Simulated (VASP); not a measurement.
Here is a VASP 6.6.1 calculation.

File INCAR:

```
PREC = Accurate ; ENCUT = 520
EDIFF = 1E-7 ; ISMEAR = 0
SIGMA = 0.1 ; LREAL = F
LASPH = T ; NELM = 80
ALGO = Normal ; ISIF = 2
LWAVE = F ; LCHARG = F
GGA = PE ; NBANDS = 31
```

File KPOINTS:

```
regular mesh
0
Gamma
  6 6 6
```

File POSCAR:

```
Al3B2As5
1.0
    1.8928777149      1.0928534565     15.7715130720
   -1.8928777149      1.0928534565     15.7715130720
    0.0000000000     -2.1857069182     15.7715130716
Al B As
3 2 5
Direct
   -0.0060151486     -0.0060151486     -0.0060151486
    0.3998044370      0.3998044370      0.3998044370
    0.8055293521      0.8055293521      0.8055293521
    0.2035637164      0.2035637164      0.2035637164
    0.5944686518      0.5944686518      0.5944686518
    0.3477667064      0.3477667064      0.3477667064
    0.7535817405      0.7535817405      0.7535817405
    0.1593225314      0.1593225314      0.1593225314
    0.5505992427      0.5505992427      0.5505992427
    0.9413787703      0.9413787703      0.9413787703
```

Potentials or basis: VASP PAW PBE potentials, release 64 (Al, B, As).

Launch:

```console
$ cat potpaw_PBE.64/Al/POTCAR potpaw_PBE.64/B/POTCAR potpaw_PBE.64/As/POTCAR > POTCAR
$ mpirun -np 1 vasp_std > vasp.out
```

Problem. What does it give for the largest force?

Solution. 0.055 eV/Å.

Problem. What does it give for the pressure?

Solution. 0.3 GPa.

Problem. Estimate the band gap on the k mesh.

Solution. 0.43 eV (least direct gap 0.44 eV).

Forces in eV/Å, atoms in the order of the input:
```
Al   0.000  0.000 -0.017
Al   0.000  0.000 -0.039
Al   0.000  0.000 -0.004
B    0.000  0.000  0.020
B    0.000  0.000  0.000
As   0.000  0.000  0.042
As   0.000  0.000  0.024
As   0.000  0.000 -0.009
As   0.000  0.000 -0.055
As   0.000  0.000  0.038
```

Caveat: semilocal functionals underestimate gaps, and a narrow one can read as zero. A k mesh can miss the band edges.

Timing: the PBE single point behind this (10 atoms in its input) took 38 min of wall time on one MPI rank of AMD EPYC 9R45 (Zen 5). The host was shared with other jobs.
